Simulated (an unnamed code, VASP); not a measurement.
## Two plane-wave programs on TiAl3

INCAR

```
PREC     = Accurate       # precision mode
ENCUT    = 520            # plane-wave cutoff, eV
EDIFF    = 1E-6           # SCF threshold, eV
ISMEAR   = 0              # smearing method
SIGMA    = 0.15           # smearing width, eV
LREAL    = F              # projectors in reciprocal space
LASPH    = T              # aspherical terms in the spheres
NELM     = 100            # most SCF steps
ALGO     = Fast           # electronic algorithm
ISIF     = 2              # what is computed and relaxed
LWAVE    = F              # write WAVECAR
LCHARG   = F              # write CHGCAR
GGA      = PS             # functional
NBANDS   = 18             # bands
```

The input KPOINTS:

```
regular mesh
0
Gamma
  12 12 12
```

The input POSCAR:

```
TiAl3
1.0
    3.9483448106      0.0000000000      0.0000000000
    0.0000000000      3.9483448106      0.0000000000
    0.0000000000      0.0000000000      3.9483448106
Ti Al
1 3
Direct
   -0.1367661706      0.0000000000      0.0000000000
    0.5000000000      0.5000000000      0.0000000000
    0.5000000000      0.0000000000      0.5000000000
    0.0000000000      0.5000000000      0.5000000000
```

Input for the unnamed code:

```yaml
crystal:
  lattice:
    - [3.9483448106, 0.0, 0.0]
    - [0.0, 3.9483448106, 0.0]
    - [0.0, 0.0, 3.9483448106]
  atoms:
    - { symbol: Ti, position: [-0.1367661706, 0.0, 0.0] }
    - { symbol: Al, position: [0.5, 0.5, 0.0] }
    - { symbol: Al, position: [0.5, 0.0, 0.5] }
    - { symbol: Al, position: [0.0, 0.5, 0.5] }
basis:
  ecutwfc: 420
kpoints:
  mp_grid: { grid: [12, 12, 12] }
hamiltonian:
  xc: pbesol
scf:
  occupations: { method: gaussian, width: 0.15 }
output:
  forces: true
  stress: true
  eigenvalues: true
```

Alike in both runs: task single point; functional PBEsol; k mesh 12 × 12 × 12; occupations gaussian, width 0.15 eV; no spin polarisation.

|  | VASP | unnamed code |
| --- | --- | --- |
| version | VASP 6.6.1 | unnamed code |
| potentials or method | VASP PAW PBE potentials, release 64 (Ti_sv, Al) | scalar-relativistic, plane waves, PAW |
| plane-wave cutoff (eV) | 520 | 420 |
| valence electrons in the cell | 21 | 21 |

VASP gave:

* gap on the k mesh at the Fermi level (eV): none
* pressure (GPa): 9.3
* traceless stress, the component that is largest in VASP (GPa): 1.12
* rms of the force components (eV/Å): 1.823

Q: Estimate the unnamed code's values.

A: gap on the k mesh at the Fermi level (eV): none; pressure (GPa): 9.2; traceless stress, the component that is largest in VASP (GPa): 1.13; rms of the force components (eV/Å): 1.819.

VASP's potentials were made for PBE, not for PBEsol. Atom by atom the forces differ by 0.004 eV/Å (rms over components). A gap of «none» marks a metal or a gap that the smearing closes.

Run times:

- unnamed code: 7.5 s of wall time on 1 thread of an Intel Xeon 6975P-C (Granite Rapids), started by `dft run input.yaml --threads 1 --pin off --max-ram 2560MiB --backend cpu --events-out ev --progress --plain --runs-dir out`.

Each run was timed once on a shared host, so it is rough. A run may also have computed things that aren't shown. The unnamed code was a development build.
